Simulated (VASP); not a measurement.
Input of a VASP 6.6.1 run:

Contents of INCAR:

```
SYSTEM = Ta5F2
PREC = Accurate ; ENCUT = 600
EDIFF = 1E-6 ; ISMEAR = 0
SIGMA = 0.2 ; LREAL = .FALSE.
LASPH = .TRUE. ; NELM = 120
ALGO = Normal ; ISIF = 2
LWAVE = .FALSE. ; LCHARG = .FALSE.
GGA = PE ; NBANDS = 44
GGA_COMPAT = .FALSE.
```

The input KPOINTS:

```
Automatic mesh
0
G
  3 3 4
  0 0 0
```

Contents of POSCAR:

```
Ta5F2
1.0
    6.3753266485      0.0000000000      0.0000000000
    0.0000000000      6.3753266485      0.0000000000
    0.0000000000      0.0000000000      4.0668449924
Ta F
5 2
Direct
    0.7734445575      0.7734445575      0.0000000000
    0.2265554425      0.2265554425      0.0000000000
    0.2265554425      0.7734445575      0.0000000000
    0.7734445575      0.2265554425      0.0000000000
    0.5000000000      0.5000000000      0.0000000000
    0.0000000000      0.0000000000      0.2559471887
    0.0000000000      0.0000000000      0.7440528113
```

Potentials or basis: VASP PAW PBE potentials, release 64 (Ta_pv, F).

Command:

```bash
$ cat potpaw_PBE.64/Ta_pv/POTCAR potpaw_PBE.64/F/POTCAR > POTCAR
$ mpirun -np 1 vasp_std > vasp.out
```

(1) Estimate the band gap on the k mesh.

(2) Predict the pressure.

(3) Estimate the largest force.

Answers

(1) zero (an odd number of electrons rules out a gap without spin polarisation).

(2) 0.2 GPa.

(3) 0.048 eV/Å.

Caveat: the k points lie up to 0.39 Å⁻¹ apart, too coarse for converged energies and pressures of a metal; spin-orbit coupling is left out, which moves the levels of the heavy elements.

The PBE single point behind this (7 atoms in its input) took 75 s (wall time) on one MPI rank of Intel Xeon 8481C. The host was shared with other jobs.
